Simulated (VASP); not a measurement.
Here is a VASP 6.6.1 calculation.

Contents of INCAR:

```
SYSTEM = TmSb2Cl2
PREC = Accurate
ENCUT = 500
EDIFF = 1E-6
ISMEAR = 0
SIGMA = 0.1
LREAL = .FALSE.
LASPH = .TRUE.
NELM = 200
ALGO = Normal
ISIF = 2
LWAVE = .FALSE.
LCHARG = .FALSE.
GGA = PE
NBANDS = 24
GGA_COMPAT = .FALSE.
LMAXMIX = 6
```

File KPOINTS:

```
regular mesh
0
G
  4 4 4
  0 0 0
```

File POSCAR:

```
TmSb2Cl2
1.0
    4.3847853695      0.0000000000      0.0000000000
    0.0000000000      4.3847853695      0.0000000000
    0.0000000000      0.0000000000      6.9847494422
Tm Sb Cl
1 2 2
Direct
    0.0000000000      0.0000000000      0.0000000000
    0.5000000000      0.5000000000      0.2066784483
    0.5000000000      0.5000000000      0.7933215517
    0.0000000000      0.5000000000      0.5000000000
    0.5000000000      0.0000000000      0.5000000000
```

Potentials or basis: VASP PAW PBE potentials, release 64 (Tm_3, Sb, Cl), 4f in core.

Run with:

```bash
$ cat potpaw_PBE.64/Tm_3/POTCAR potpaw_PBE.64/Sb/POTCAR potpaw_PBE.64/Cl/POTCAR > POTCAR
$ mpirun -np 1 vasp_std > vasp.out
```

Estimate the largest force.

0.017 eV/Å.

Predict the pressure.

0.1 GPa.

Stress tensor (GPa, compression positive):
```
0.08 0.00 0.00
0.00 0.08 0.00
0.00 0.00 0.21
```

Caveat: spin-orbit coupling is left out, which moves the levels of the heavy elements; the 4f electrons are frozen in the core, so they carry no moment and show no levels; an odd number of electrons without spin polarisation forces a metal; a magnetic or distorted state may lie lower; the run has no spin polarisation. Spin polarisation is off, so any magnetic state and its effect on volume and gap are missing.

Run time: the PBE single point behind this (5 atoms in its input) took 29 s of wall time on one MPI rank of Intel Xeon 6975P-C (Granite Rapids). The host was shared with other jobs, which can slow a run.
